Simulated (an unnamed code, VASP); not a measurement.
## Two plane-wave programs on ScGaSe

```
CELL_PARAMETERS angstrom
3.39373 0.00000 0.00000
0.00000 3.39373 0.00000
0.00000 0.00000 7.00589
ATOMIC_POSITIONS crystal
Sc 0.50000 0.50000 0.00000
Ga 0.00000 0.00000 0.00000
Se 0.50000 0.50000 0.50000
```

Alike in both runs: task relaxation of cell and atoms; functional PBE; k mesh 6 × 6 × 4; occupations gaussian, width 0.1 eV; no spin polarisation.

|  | VASP | unnamed code |
| --- | --- | --- |
| version | VASP 6.6.1 | unnamed code |
| potentials or method | VASP PAW PBE potentials, release 64 (Sc_sv, Ga_d, Se) | scalar-relativistic, plane waves, PAW |
| plane-wave cutoff (eV) | 600 | 420 |
| valence electrons in the cell | 30 | 40 |

The unnamed code gave:

* gap on the k mesh at the Fermi level, each at its own relaxed structure (eV): none
* relaxed volume (Å³/atom): 27.90
* relaxed length of the cell vector where the two differ most in proportion (Å): 4.092

Task: What did VASP give for the same quantities?

Result: gap on the k mesh at the Fermi level, each at its own relaxed structure (eV): none; relaxed volume (Å³/atom): 28.18; relaxed length of the cell vector where the two differ most in proportion (Å): 4.109.

A gap of «none» marks a metal or a gap that the smearing closes. VASP's potentials hold 30 valence electrons a cell and the unnamed code's 40, so a difference there can come from the potentials and not from the codes.

Cost of the runs:

|  | VASP | unnamed code |
| --- | --- | --- |
| wall time | not given | 108 s |
| run on | 1 core | 1 thread |
| processor | AMD EPYC 7R13 (Zen 3) | Intel Xeon at 2.5 GHz (Skylake/Cascade Lake) |
| launch command | `mpirun -np 1 vasp_std > vasp.out` | `dft run input.yaml --threads 1 --pin off --max-ram 2560MiB --backend cpu --events-out ev --progress --plain --runs-dir out` |

Each time is that of a single run on a host shared with other jobs, which can slow it. The unnamed code's time covers its whole relaxation, of 12 steps. The unnamed code was a development build.
